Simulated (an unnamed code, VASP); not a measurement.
Two plane-wave programs on TaN

Contents of INCAR:

```
ALGO = Normal ; EDIFF = 1E-6
ENCUT = 700 ; GGA = PS
GGA_COMPAT = F ; ISIF = 2
ISMEAR = 0 ; LASPH = T
LCHARG = F ; LREAL = F
LWAVE = F ; NBANDS = 26
NELM = 120 ; PREC = Accurate
SIGMA = 0.15
```

File KPOINTS:

```
k-points
0
Gamma
  18 18 8
```

The input POSCAR:

```
TaN
1.0
    3.2500271850      0.0000000000      0.0000000000
   -1.6250135925      2.8146061052      0.0000000000
    0.0000000000      0.0000000000      5.5841967092
Ta N
2 2
Direct
    0.3333333333      0.6666666667      0.0301041378
    0.6666666667      0.3333333333      0.5301041378
    0.3333333333      0.6666666667      0.3548958622
    0.6666666667      0.3333333333      0.8548958622
```

Input for the unnamed code:

```yaml
crystal:
  lattice:
    - [3.250027185, 0.0, 0.0]
    - [-1.6250135925, 2.8146061052, 0.0]
    - [0.0, 0.0, 5.5841967092]
  atoms:
    - { symbol: Ta, position: [0.3333333333, 0.6666666667, 0.0301041378] }
    - { symbol: Ta, position: [0.6666666667, 0.3333333333, 0.5301041378] }
    - { symbol: "N", position: [0.3333333333, 0.6666666667, 0.3548958622] }
    - { symbol: "N", position: [0.6666666667, 0.3333333333, 0.8548958622] }
basis:
  ecutwfc: 520.0
kpoints:
  mp_grid: { grid: [18, 18, 8] }
hamiltonian:
  xc: pbesol
  pseudopotentials: { kind: paw, paw: { folder: soft_1 } }
scf:
  occupations: { method: gaussian, width: 0.15 }
output:
  forces: true
  stress: true
  eigenvalues: true
```

Alike in both runs: task single point; functional PBEsol; k mesh 18 × 18 × 8; occupations gaussian, width 0.15 eV; no spin polarisation.

|  | VASP | unnamed code |
| --- | --- | --- |
| version | VASP 6.6.1 | unnamed code |
| potentials or method | VASP PAW PBE potentials, release 64 (Ta_sv_GW, N) | scalar-relativistic, plane waves, PAW |
| plane-wave cutoff (eV) | 700 | 520 |
| valence electrons in the cell | 36 | 36 |

The unnamed code gave:

- gap on the k mesh at the Fermi level (eV): none
- pressure (GPa): 12.2
- traceless stress, the component that is largest in VASP (GPa): 39.55
- rms of the force components (eV/Å): 2.094

Problem. What did VASP give for the same quantities?

Solution. gap on the k mesh at the Fermi level (eV): none; pressure (GPa): 12.6; traceless stress, the component that is largest in VASP (GPa): 40.41; rms of the force components (eV/Å): 2.154.

VASP's potentials were made for PBE, not for PBEsol, and the unnamed code warns of the same on its side. Atom by atom the forces differ by 0.061 eV/Å (rms over components). A gap of «none» marks a metal or a gap that the smearing closes. With one functional, cell and mesh, what is left measures potentials, basis and numerics.

Neither program's run includes spin-orbit coupling.

How long it took:

|  | unnamed code | VASP |
| --- | --- | --- |
| wall time | 23 s | not given |
| run on | 2 threads | 1 core |
| processor | Arm Neoverse N1 | Intel Xeon 6975P-C (Granite Rapids) |
| launch command | `dft run input.yaml --threads 2 --pin off --max-ram 4096MiB --backend cpu --events-out ev --progress --plain --runs-dir out` | `mpirun -np 1 vasp_std > vasp.out` |

Each run was timed once on a host shared with other jobs, which can slow it. A run may also have computed things that aren't shown. The unnamed code was a development build.
